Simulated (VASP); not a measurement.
Write the native input for VASP 6.6.1 that does the following.

```
Task                   : single point
Functional             : PBE
Dispersion             : D3(BJ)
Potentials or basis    : VASP PAW PBE potentials, release 64 (B, Sb_d_GW, H)
Cutoff                 : 420 eV
k mesh                 : 9 × 9 × 1
Occupations            : gaussian, width 0.02 eV
Spin                   : no spin polarisation
Dipole correction      : yes
Further INCAR settings : ALGO = Normal; EDIFF = 1e-06; NBANDS = 18; NELMDL = -8
```

The structure of BSbH2 lies in POSCAR:

```
BSbH2
1.0
    3.8062635912      0.0000000000      0.0000000000
   -1.9031317956      3.2963209635      0.0000000000
    0.0000000000      0.0000000000     32.0000000000
B Sb H
1 1 2
Direct
    0.3333333333      0.6666666667      0.5093200923
    0.6666666667      0.3333333333      0.4900339944
    0.3333333333      0.6666666667      0.5470466035
    0.6666666667      0.3333333333      0.4364118098
```

This cell differs from its parent crystal: biaxial strain +0.020, then relaxed in part.

One way to write it, as run:

INCAR

```
SYSTEM = BSbH2
  ALGO = Normal
  DIPOL = 0.5 0.5 0.496
  EDIFF = 1E-6
  ENCUT = 420
  GGA = PE
  GGA_COMPAT = .FALSE.
  IDIPOL = 3
  ISIF = 2
  ISMEAR = 0
  IVDW = 12
  LASPH = .TRUE.
  LCHARG = .FALSE.
  LDIPOL = .TRUE.
  LREAL = .FALSE.
  LWAVE = .FALSE.
  NBANDS = 18
  NELM = 120
  NELMDL = -8
  PREC = Accurate
  SIGMA = 0.02
```

KPOINTS

```
k-points
0
G
  9 9 1
  0 0 0
```

Potentials or basis: VASP PAW PBE potentials, release 64 (B, Sb_d_GW, H).

The run is started by

```console
$ cat potpaw_PBE.64/B/POTCAR potpaw_PBE.64/Sb_d_GW/POTCAR potpaw_PBE.64/H/POTCAR > POTCAR
$ mpirun -np 1 vasp_std > vasp.out
```

It gave:

```
Largest force              : 0.026 eV/Å
Band gap on the k mesh     : 2.37 eV
Dispersion energy per atom : -0.093 eV
```

Caveat: the cell differs from its parent crystal (biaxial strain +0.020, then relaxed in part); spin-orbit coupling is left out, which moves the levels of the heavy elements.

Wall time 2.3 min on 1 thread of Intel(R) Xeon(R) Platinum 8259CL CPU @ 2.50GHz (Skylake/Cascade Lake), on a shared host, peak memory 0.48 GiB.
